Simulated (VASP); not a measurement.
A run of VASP 6.6.1 is set up as follows.

File INCAR:

```
  ALGO = Normal
  EDIFF = 1E-6
  ENCUT = 500
  GGA = CA
  GGA_COMPAT = F
  ISIF = 2
  ISMEAR = -1
  LASPH = T
  LCHARG = F
  LREAL = F
  LWAVE = F
  NBANDS = 12
  NELM = 120
  PREC = Accurate
  SIGMA = 0.15
```

The input KPOINTS:

```
k-points
0
Gamma
  16 16 16
```

POSCAR

```
Ti
1.0
   -1.5869560583      1.5869560583      1.5869560583
    1.5869560583     -1.5869560583      1.5869560583
    1.5869560583      1.5869560583     -1.5869560583
Ti
1
Direct
    0.0000000000      0.0000000000      0.0000000000
```

Potentials or basis: VASP PAW LDA potentials, release 64 (Ti_sv).

Command:

```bash
$ cat potpaw_LDA.64/Ti_sv/POTCAR > POTCAR
$ mpirun -np 1 vasp_std > vasp.out
```

Estimate the band gap on the k mesh.

zero (bands 6 and 7 overlap by 1.72 eV).

Predict the pressure.

-0.2 GPa.

The LDA single point behind this took 15 s of wall time on one MPI rank of Intel Xeon (Emerald Rapids). The host was shared, so the time is rough.
